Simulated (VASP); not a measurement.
Write the native input for VASP 6.6.1 that does the following.

| Property | Result |
| --- | --- |
| Task | single point |
| Functional | PBE |
| Potentials or basis | VASP PAW PBE potentials, release 64 (Hg, Te) |
| Cutoff | 520 eV |
| k mesh | 14 × 14 × 14 |
| Occupations | gaussian, width 0.1 eV |
| Spin | no spin polarisation |
| Dipole correction | no |
| Further INCAR settings | ALGO = Fast; EDIFF = 1e-07; NBANDS = 29 |

The structure of Hg3Te lies in POSCAR:

```
Hg3Te
1.0
   -2.1135580057      2.1135580057      6.9692402418
    2.1135580057     -2.1135580057      6.9692402418
    2.1135580057      2.1135580057     -6.9692402418
Hg Te
3 1
Direct
    0.5000000000      0.5000000000      0.0000000000
    0.2500000000      0.7500000000      0.5000000000
    0.7500000000      0.2500000000      0.5000000000
    0.0000000000      0.0000000000      0.0000000000
```

The input as run:

INCAR

```
SYSTEM = Hg3Te
ALGO = Fast ; EDIFF = 1E-7
ENCUT = 520 ; GGA = PE
ISIF = 2 ; ISMEAR = 0
LASPH = .TRUE. ; LCHARG = .FALSE.
LREAL = .FALSE. ; LWAVE = .FALSE.
NBANDS = 29 ; NELM = 100
PREC = Accurate ; SIGMA = 0.1
```

KPOINTS

```
k-points
0
G
  14 14 14
  0 0 0
```

Potentials or basis: VASP PAW PBE potentials, release 64 (Hg, Te).

The run is started by

```console
$ cat potpaw_PBE.64/Hg/POTCAR potpaw_PBE.64/Te/POTCAR > POTCAR
$ mpirun -np 1 vasp_std > vasp.out
```

It gave:

The pressure is 0.1 GPa. The band gap on the k mesh is zero (bands 21 and 22 overlap by 1.85 eV).

Caveat: spin-orbit coupling is left out, which moves the levels of the heavy elements.

Run time: 40 min on 1 thread of AMD EPYC 7R13, with other jobs on the host, peak memory 0.99 GiB.
